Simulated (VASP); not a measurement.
Here is a VASP 6.6.1 calculation.

File INCAR:

```
ALGO     = Normal         # electronic algorithm
DIPOL    = 0.5 0.5 0.395
EDIFF    = 1E-6           # SCF threshold, eV
ENCUT    = 410            # plane-wave cutoff, eV
GGA      = PE             # functional
GGA_COMPAT= False        
IDIPOL   = 3            
ISIF     = 2              # what is computed and relaxed
ISMEAR   = 0              # smearing method
IVDW     = 12             # dispersion correction
LASPH    = True           # aspherical terms in the spheres
LCHARG   = False          # write CHGCAR
LDIPOL   = True         
LREAL    = False          # projectors in reciprocal space
LWAVE    = False          # write WAVECAR
NBANDS   = 50             # bands
NELM     = 120            # most SCF steps
NELMDL   = -8           
PREC     = Accurate       # precision mode
SIGMA    = 0.05           # smearing width, eV
```

Contents of KPOINTS:

```
k-points
0
Gamma
  7 6 1
```

Contents of POSCAR:

```
GeSe
1.0
    3.9628572741      0.0000000000      0.0000000000
    0.0000000000      4.2334888656      0.0000000000
    0.0000000000      0.0000000000     22.7020379072
Ge Se
4 4
Direct
    0.7500000000      0.5989649146      0.2021365043
    0.2500000000      0.0989649146      0.3088757230
    1.5000000000      1.2989649146      0.4801300033
    1.0000000000      0.7989649146      0.5868692220
    0.2500000000      0.0174857244      0.1982200901
    0.7500000000      0.5174857244      0.3127921371
    1.0000000000      0.7174857244      0.4762135892
    1.5000000000      1.2174857244      0.5907856362
```

Potentials or basis: VASP PAW PBE potentials, release 64 (Ge_d, Se).

The run is started by

```bash
$ cat potpaw_PBE.64/Ge_d/POTCAR potpaw_PBE.64/Se/POTCAR > POTCAR
$ mpirun -np 1 vasp_std > vasp.out
```

Q: Predict the largest force.

A: 0.171 eV/Å.

Q: What does it give for the band gap on the k mesh?

A: 1.20 eV (least direct gap 1.48 eV).

Q: What does it give for the dispersion energy per atom?

A: -0.275 eV.

Forces in eV/Å, atoms in the order of the input:
```
Ge  -0.001 -0.003 -0.017
Ge   0.000 -0.027  0.169
Ge   0.010  0.017 -0.153
Ge   0.002 -0.012  0.006
Se  -0.010 -0.009 -0.029
Se  -0.011  0.011  0.089
Se   0.004  0.014 -0.074
Se   0.005  0.009  0.011
```

Caveat: the cell differs from its parent crystal (layers slid over each other).

Time and hardware: the PBE+D3(BJ) single point behind this (8 atoms in its input) took 11 min of wall time on one MPI rank of virtual AMD Turin. The host was shared with other jobs, which can slow a run.
